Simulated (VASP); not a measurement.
# WS2 in VASP: further runs

The runs below take WS2 through single point, with PBEsol+D3(BJ).

Program: VASP 6.6.1. These are calculated values, not measurements. Logs are shortened: lines on timing, memory, paths and dates and some standing lists are left out, and cuts for length are marked.

## (1) The cell of the first run

The cell holds a slab with vacuum, 3 atoms: a = 3.184 Å, b = 3.184 Å, c = 16.951 Å, α = 90.00°, β = 90.00°, γ = 120.00°.

## (2) Single point, PBEsol+D3(BJ) (atom 2 (S) moved by (-0.100, -0.100) A along x and y)

File INCAR:

```
ALGO     = Normal         # electronic algorithm
EDIFF    = 1E-6           # SCF threshold, eV
ENCUT    = 500            # plane-wave cutoff, eV
GGA      = PS             # functional
GGA_COMPAT= F            
ISIF     = 2              # what is computed and relaxed
ISMEAR   = 0              # smearing method
IVDW     = 12             # dispersion correction
LASPH    = T              # aspherical terms in the spheres
LCHARG   = F              # write CHGCAR
LREAL    = F              # projectors in reciprocal space
LWAVE    = F              # write WAVECAR
NBANDS   = 20             # bands
NELM     = 120            # most SCF steps
PREC     = Accurate       # precision mode
SIGMA    = 0.05           # smearing width, eV
```

File KPOINTS:

```
k-points
0
Gamma
  12 12 2
```

File POSCAR:

```
WS2
1.0
    3.1835163552      0.0000000000      0.0000000000
   -1.5917581776      2.7570060369      0.0000000000
    0.0000000000      0.0000000000     16.9505778900
W S
1 2
Direct
    0.3333333333      0.6666666667      0.0000000000
    0.6171192451      0.2970621034      0.9079994900
    0.6666666667      0.3333333333      0.0920005100
```

Potentials or basis: VASP PAW PBE potentials, release 64 (W_sv, S).

Run with:

```sh
$ cat potpaw_PBE.64/W_sv/POTCAR potpaw_PBE.64/S/POTCAR > POTCAR
$ mpirun -np 1 vasp_std > vasp.out
```

OUTCAR:

```text
EDIFF = 1E-6
   ENCUT = 500
   GGA = PS
   ISIF = 2
   ISMEAR = 0
   IVDW = 12
   LASPH = T
   LREAL = F
   NELM = 120
   PREC = Accurate
 IVDW          = 12

 ion  position               nearest neighbor table
   1  0.333  0.667  0.000-   2 2.34   2 2.39   3 2.41   3 2.41   3 2.41   2 2.52
   2  0.617  0.297  0.908-   1 2.34   1 2.39   1 2.52
   3  0.667  0.333  0.092-   1 2.41   1 2.41   1 2.41

  LATTYP: Found a hexagonal cell.
 ALAT       =     3.1835163552
 C/A-ratio  =     5.3244827413

  Lattice vectors:

 A1 = (   3.1835163552,   0.0000000000,   0.0000000000)
 A2 = (  -1.5917581776,   2.7570060369,   0.0000000000)
 A3 = (   0.0000000000,   0.0000000000,  16.9505778900)

Analysis of symmetry for initial positions (statically):
=====================================================================
 Subroutine PRICEL returns:
 Original cell was already a primitive cell.

 Routine SETGRP: Setting up the symmetry group for a
 hexagonal supercell.

 Subroutine GETGRP returns: Found  1 space group operations
 (whereof  1 operations were pure point group operations)
 out of a pool of 24 trial point group operations.

The static configuration has the point symmetry C_1 .

Analysis of symmetry for dynamics (positions and initial velocities):
=====================================================================
 Subroutine PRICEL returns:
 Original cell was already a primitive cell.

 Routine SETGRP: Setting up the symmetry group for a
 hexagonal supercell.

 Subroutine GETGRP returns: Found  1 space group operations
 (whereof  1 operations were pure point group operations)
 out of a pool of 24 trial point group operations.

The dynamic configuration has the point symmetry C_1 .

 Subroutine INISYM returns: Found  1 space group operations
 (whereof  1 operations are pure point group operations),
 and found     1 'primitive' translations

----------------------------------------------------------------------------------------

                                     Primitive cell

  volume of cell :     148.7748

  direct lattice vectors                    reciprocal lattice vectors
     3.183516355  0.000000000  0.000000000     0.314118066  0.181356150  0.000000000
    -1.591758178  2.757006037  0.000000000     0.000000000  0.362712300  0.000000000
     0.000000000  0.000000000 16.950577890     0.000000000  0.000000000  0.058995039

  length of vectors
     3.183516355  3.183516355 16.950577890     0.362712300  0.362712300  0.058995039

  position of ions in fractional coordinates (direct lattice)
     0.333333333  0.666666667  0.000000000
     0.617119245  0.297062103  0.907999490
     0.666666667  0.333333333  0.092000510

  ion indices of the primitive-cell ions
   primitive index   ion index
                 1           1
                 2           2
                 3           3

----------------------------------------------------------------------------------------

 KPOINTS: k-points

Automatic generation of k-mesh.
 Grid dimensions read from file:
 generate k-points for:   12   12    2

 Generating k-lattice:

  Cartesian coordinates                     Fractional coordinates (reciprocal lattice)
     0.026176505  0.015113012  0.000000000     0.083333333 -0.000000000  0.000000000
     0.000000000  0.030226025  0.000000000     0.000000000  0.083333333  0.000000000
     0.000000000  0.000000000  0.029497519     0.000000000  0.000000000  0.500000000

  Length of vectors
     0.030226025  0.030226025  0.029497519

  Shift w.r.t. Gamma in fractional coordinates (k-lattice)
     0.000000000  0.000000000  0.000000000

 Subroutine IBZKPT returns following result:
 ===========================================

 Found    148 irreducible k-points:

 Following reciprocal coordinates:
            Coordinates               Weight
  0.000000  0.000000  0.000000      1.000000
  0.083333  0.000000  0.000000      2.000000
  0.000000  0.083333  0.000000      2.000000
 -0.083333  0.083333  0.000000      2.000000
  0.166667  0.000000  0.000000      2.000000
  0.000000  0.166667  0.000000      2.000000
[... 16 lines left out ...]
  0.166667  0.083333  0.000000      2.000000
 -0.083333  0.250000  0.000000      2.000000
 [... further k-points ...]
   k-points           NKPTS =    148   k-points in BZ     NKDIM =    148   number of bands    NBANDS=     20
   number of dos      NEDOS =    301   number of ions     NIONS =      3
   total plane-waves  NPLWV =  72576
   dimension x,y,z NGX =    24 NGY =   24 NGZ =  126
   dimension x,y,z NGXF=    48 NGYF=   48 NGZF=  252
   ions per type =               1   2
   NGX,Y,Z   is equivalent  to a cutoff of  12.53, 12.53, 12.36 a.u.
   NGXF,Y,Z  is equivalent  to a cutoff of  25.07, 25.07, 24.72 a.u.
 SYSTEM =  unknown system
   PREC   = accura    normal or accurate (medium, high low for compatibility)
   ISTART =      0    job   : 0-new  1-cont  2-samecut
   ICHARG =      2    charge: 1-file 2-atom 10-const
   ISPIN  =      1    spin polarized calculation?
   LNONCOLLINEAR =      F non collinear calculations
   LSORBIT =      F    spin-orbit coupling
   LASPH  =      T    aspherical Exc in radial PAW
   ENCUT  =  500.0 eV  36.75 Ry    6.06 a.u.   5.80  5.80 30.90*2*pi/ulx,y,z
   NELM   =    120;   NELMIN=  2; NELMDL= -5     # of ELM steps
   EDIFF  = 0.1E-05   stopping-criterion for ELM
   LREAL  =      F    real-space projection
   EDIFFG = 0.1E-04   stopping-criterion for IOM
   NSW    =      0    number of steps for IOM
   IBRION =     -1    ionic relax: 0-MD 1-quasi-New 2-CG
   NFREE  =      0    steps in history (QN), initial steepest desc. (CG)
   ISIF   =      2    stress and relaxation
   ISYM   =      2    0-nonsym 1-usesym 2-fastsym
   POTIM  = 0.5000    time-step for ionic-motion
   TEBEG  =    0.0;   TEEND  =   0.0 temperature during run
   PSTRESS=    0.0 pullay stress
   NELECT =      26.0000    total number of electrons
   NUPDOWN=      -1.0000    fix difference up-down
   EMIN   =  10.00;   EMAX   =-10.00  energy-range for DOS
   EFERMI =   0.00;   METHOD = LEGACY
   ISMEAR =     0;   SIGMA  =   0.05  broadening in eV -4-tet -1-fermi 0-gaus
   EFERMI_NEDOS =   21; number of points for ismear=-14 and -15
   IALGO  =     38    algorithm
   IMIX   =      4    mixing-type and parameters
     AMIX     =   0.40;   BMIX     =  1.00
     AMIX_MAG =   1.60;   BMIX_MAG =  1.00
  volume/ion in A,a.u.               =      49.59       334.66
  Fermi-wavevector in a.u.,A,eV,Ry     =   0.915285  1.729637 11.398226  0.837746
  Thomas-Fermi vector in A             =   2.040009
   LORBIT       =      0    0 simple, 1 ext, 2 COOP (PROOUT), +10 PAW based schemes
   GGA     = PS    functional components
   LHFCALC =     F    Hartree Fock is set to
   AEXX    =    0.0000 exact exchange contribution
   IVDW    =    12    specifies the selected vdW correction
   LEPSILON=     F    determine dielectric tensor
   LRPA    =     F    only Hartree local field effects (RPA)
 non-spin polarized calculation
 Gauss-broadening in eV      SIGMA  =   0.05
  energy-cutoff  :      500.00
  volume of cell :      148.77
 maximum number of plane-waves:      3808
   NGX = 11   NGY = 11   NGZ = 61

 number of electron      25.9999998 magnetization

 Free energy of the ion-electron system (eV)
  ---------------------------------------------------
  ext. energy  EPLUGINS =         0.00000000
  ---------------------------------------------------
  free energy    TOTEN  =       -25.13710566 eV

  energy without entropy =      -25.13710566  energy(sigma->0) =      -25.13710566

 E-fermi :  -0.8544     XC(G=0):  -4.5519

 val. band max:       -1.2583178996   @ k =   0.3333   0.3333   0.0000
 cond. band min:       0.5122292900   @ k =   0.3333   0.3333   0.0000
 fundamental gap:      1.7705471897
 Fermi energy:        -0.8544438306

 k-point     1 :       0.0000    0.0000    0.0000
  band No.  band energies     occupation
      1     -75.2292      2.00000
      2     -39.4813      2.00000
      3     -39.3321      2.00000
      4     -39.3176      2.00000
      5     -16.0337      2.00000
      6     -14.3493      2.00000
[... 12 lines left out ...]
     19       4.3234      0.00000
     20       4.3545      0.00000

 k-point     2 :       0.0833    0.0000    0.0000
  band No.  band energies     occupation
      1     -75.2280      2.00000
      2     -39.4773      2.00000
      3     -39.3415      2.00000
      4     -39.3362      2.00000
      5     -15.9210      2.00000
      6     -14.3042      2.00000
[... 12 lines left out ...]
     19       4.4618      0.00000
     20       4.7087      0.00000

 k-point     3 :       0.0000    0.0833    0.0000
  band No.  band energies     occupation
      1     -75.2280      2.00000
      2     -39.4771      2.00000
      3     -39.3542      2.00000
      4     -39.3241      2.00000
      5     -15.9162      2.00000
      6     -14.3107      2.00000
[... 12 lines left out ...]
     19       4.4663      0.00000
     20       4.6990      0.00000

 k-point     4 :      -0.0833    0.0833    0.0000
  band No.  band energies     occupation
      1     -75.2280      2.00000
      2     -39.4771      2.00000
      3     -39.3520      2.00000
      4     -39.3262      2.00000
      5     -15.9173      2.00000
      6     -14.3091      2.00000
[... 12 lines left out ...]
     19       4.4653      0.00000
     20       4.7085      0.00000

 k-point     5 :       0.1667    0.0000    0.0000
  band No.  band energies     occupation
      1     -75.2250      2.00000
      2     -39.4664      2.00000
      3     -39.4021      2.00000
      4     -39.3514      2.00000
      5     -15.6006      2.00000
      6     -14.1755      2.00000
[... 12 lines left out ...]
     19       4.8498      0.00000
     20       5.5801      0.00000

 k-point     6 :       0.0000    0.1667    0.0000
  band No.  band energies     occupation
      1     -75.2249      2.00000
      2     -39.4656      2.00000
      3     -39.4167      2.00000
      4     -39.3392      2.00000
      5     -15.5811      2.00000
      6     -14.2013      2.00000
[... 12 lines left out ...]
     19       4.8642      0.00000
     20       5.5607      0.00000

 k-point     7 :      -0.1667    0.1667    0.0000
  band No.  band energies     occupation
      1     -75.2249      2.00000
      2     -39.4659      2.00000
      3     -39.4131      2.00000
      4     -39.3421      2.00000
      5     -15.5855      2.00000
      6     -14.1952      2.00000
[... 12 lines left out ...]
     19       4.8620      0.00000
     20       5.5788      0.00000
[... 277 lines left out ...]
 k-point    20 :       0.0833    0.0833    0.0000
  band No.  band energies     occupation
      1     -75.2259      2.00000
      2     -39.4695      2.00000
      3     -39.3884      2.00000
      4     -39.3419      2.00000
      5     -15.6982      2.00000
      6     -14.2253      2.00000
[... 12 lines left out ...]
     19       4.7291      0.00000
     20       5.3700      0.00000

 k-point    21 :      -0.0833    0.1667    0.0000
  band No.  band energies     occupation
      1     -75.2259      2.00000
      2     -39.4692      2.00000
      3     -39.3976      2.00000
      4     -39.3340      2.00000
      5     -15.6877      2.00000
      6     -14.2395      2.00000
[... 12 lines left out ...]
     19       4.7395      0.00000
     20       5.3613      0.00000

 k-point    22 :      -0.1667    0.0833    0.0000
  band No.  band energies     occupation
      1     -75.2259      2.00000
      2     -39.4697      2.00000
      3     -39.3840      2.00000
      4     -39.3460      2.00000
      5     -15.7012      2.00000
      6     -14.2208      2.00000
[... 12 lines left out ...]
     19       4.7257      0.00000
     20       5.3864      0.00000

 k-point    23 :       0.1667    0.0833    0.0000
  band No.  band energies     occupation
      1     -75.2223      2.00000
      2     -39.4578      2.00000
      3     -39.4529      2.00000
      4     -39.3655      2.00000
      5     -15.2983      2.00000
      6     -14.0660      2.00000
[... 12 lines left out ...]
     19       5.2272      0.00000
     20       6.0796      0.00000

 k-point    24 :      -0.0833    0.2500    0.0000
  band No.  band energies     occupation
      1     -75.2222      2.00000
      2     -39.4696      2.00000
      3     -39.4552      2.00000
      4     -39.3538      2.00000
      5     -15.2674      2.00000
      6     -14.1074      2.00000
[... 12 lines left out ...]
     19       5.2531      0.00000
     20       6.0802      0.00000

 [... further k-points ...]

------------------------ aborting loop because EDIFF is reached ----------------------------------------

 Edisp (eV)   -0.73198

 E8    (eV) :    -0.4920

  FORCE on cell =-STRESS in cart. coord.  units (eV):
  Direction    XX          YY          ZZ          XY          YZ          ZX
  --------------------------------------------------------------------------------------
  -------------------------------------------------------------------------------------
  Total      -2.21809    -1.53873    -0.15896    -0.34335    -1.54590    -1.29181
  in kB     -23.88696   -16.57084    -1.71191    -3.69754   -16.64804   -13.91166
  external pressure =      -14.06 kB  Pullay stress =        0.00 kB

 VOLUME and BASIS-vectors are now :
 -----------------------------------------------------------------------------
  energy-cutoff  :      500.00
  volume of cell :      148.77
      direct lattice vectors                 reciprocal lattice vectors
     3.183516355  0.000000000  0.000000000     0.314118066  0.181356150  0.000000000
    -1.591758178  2.757006037  0.000000000     0.000000000  0.362712300  0.000000000
     0.000000000  0.000000000 16.950577890     0.000000000  0.000000000  0.058995039

 POSITION                                       TOTAL-FORCE (eV/Angst)
 -----------------------------------------------------------------------------------
     -0.00000      1.83800      0.00000        -0.949982     -1.055119      0.219044
      1.49176      0.81900     15.39112         0.889234      1.023196     -0.073146
      1.59176      0.91900      1.55946         0.060749      0.031924     -0.145899
 -----------------------------------------------------------------------------------
    total drift:                               -0.000008     -0.000031      0.000182

  FREE ENERGIE OF THE ION-ELECTRON SYSTEM (eV)
  ---------------------------------------------------
  free  energy   TOTEN  =       -25.8690812810 eV

  energy  without entropy=      -25.8690812810  energy(sigma->0) =      -25.86908128
```

Run time: 8.3 min. Hardware: 1 thread of Oxide Virtual Turin-like, shared host; peak memory 0.49 GiB.

Results:

| Item | Value |
| --- | --- |
| Free energy | -25.8691 eV |
| Largest force | 1.437 eV/Å |
| Band gap on the k mesh | 1.77 eV |
| Dispersion energy per atom | -0.244 eV |

Forces in eV/Å, atoms in the order of the input:
```
W   -0.950 -1.055  0.219
S    0.889  1.023 -0.073
S    0.061  0.032 -0.146
```

Caveat: the cell differs from its parent crystal (atom 2 (S) moved by (-0.100, -0.100) A along x and y); there is no dipole correction, which matters where the two faces differ; the PAW data sets were made with another functional, which shifts forces and pressure a little; spin-orbit coupling is left out, which moves the levels of the heavy elements.

[end of part 1 of 2]
